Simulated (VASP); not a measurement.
**Se: relaxation of cell and atoms with PBE**

Se:

```
Se
1.0
     4.48355    0.00000    0.00000
    -2.24178    3.88287    0.00000
     0.00000    0.00000    5.06706
Se
3
Direct
  0.22061 0.00000 0.33333
  0.00000 0.22061 0.66667
  0.77939 0.77939 0.00000
```

```yaml
Program: VASP 6.6.1
Task: relaxation of cell and atoms
Functional: PBE
Potentials_or_basis: VASP PAW PBE potentials, release 64 (Se)
Cutoff: 600 eV
k_mesh: 9 × 9 × 6
Occupations: gaussian, width 0.02 eV
Spin: no spin polarisation
Dipole_correction: no
Further_INCAR_settings: ALGO = Normal; EDIFF = 1e-07; IBRION = 2; EDIFFG = -0.01; NSW = 100; ISIF = 3
```

| Quantity | Value |
| --- | --- |
| Relaxed volume | 29.46 Å³/atom |
| Relaxed cell | a = 4.495 Å, b = 4.495 Å, c = 5.050 Å, α = 90.00°, β = 90.00°, γ = 120.00° |
| Space group after relaxing (to 0.1 Å) | P3_121 (No. 152) |
| Energy gained by relaxing | 0.1 meV/atom |
| Ionic steps | 7 |
| Pressure after relaxing | 0.0 GPa |
| Largest force after relaxing | 0.009 eV/Å |
| Band gap on the k mesh | 1.00 eV (least direct gap 1.20 eV) |

Forces on the atoms (eV/Å):
```
Se  -0.009  0.000  0.000
Se   0.004 -0.008  0.000
Se   0.004  0.008  0.000
```

Step by step:
| step | energy change (eV) | largest force (eV/Å) | pressure (GPa) | volume (Å³) |
| --- | --- | --- | --- | --- |
| 1 | 0.0000 | 0.0098 | 0.03 | 88.21 |
| 2 | -0.0001 | 0.0026 | -0.01 | 88.28 |
| 3 | -0.0001 | 0.0222 | -0.05 | 88.38 |
| 4 | -0.0002 | 0.0137 | 0.01 | 88.35 |
| 5 | -0.0002 | 0.0111 | 0.02 | 88.34 |
| 6 | -0.0002 | 0.0101 | 0.03 | 88.34 |
| 7 | -0.0002 | 0.0088 | 0.03 | 88.37 |

Final structure:
```
Se
1.0
     4.49523    0.00000    0.00000
    -2.24762    3.89299    0.00000
     0.00000    0.00000    5.04993
Se
3
Direct
  0.22071 0.00000 0.33333
  0.00000 0.22071 0.66667
  0.77929 0.77929 0.00000
```

Levels at points of the mesh, in eV from the valence-band top:
| k point | band 5 | band 6 | band 7 | band 8 | band 9 | band 10 | band 11 | band 12 | band 13 |
| --- | --- | --- | --- | --- | --- | --- | --- | --- | --- |
| (0.00, 0.00, 0.00) | -3.70 | -3.43 | -1.84 | -1.84 | -0.31 | 1.90 | 1.90 | 2.27 | 5.95 |
| (0.00, 0.00, 0.50) | -3.20 | -3.20 | -1.33 | -1.33 | -0.97 | 1.33 | 1.35 | 1.35 | 6.49 |

Wall time 2.7 min on 1 thread of Intel(R) Xeon(R) Platinum 8259CL CPU @ 2.50GHz (Skylake/Cascade Lake), on a shared host, peak memory 0.26 GiB.

A k mesh can miss the band edges. A hybrid or GW would open this gap; PBE tends to underestimate it.
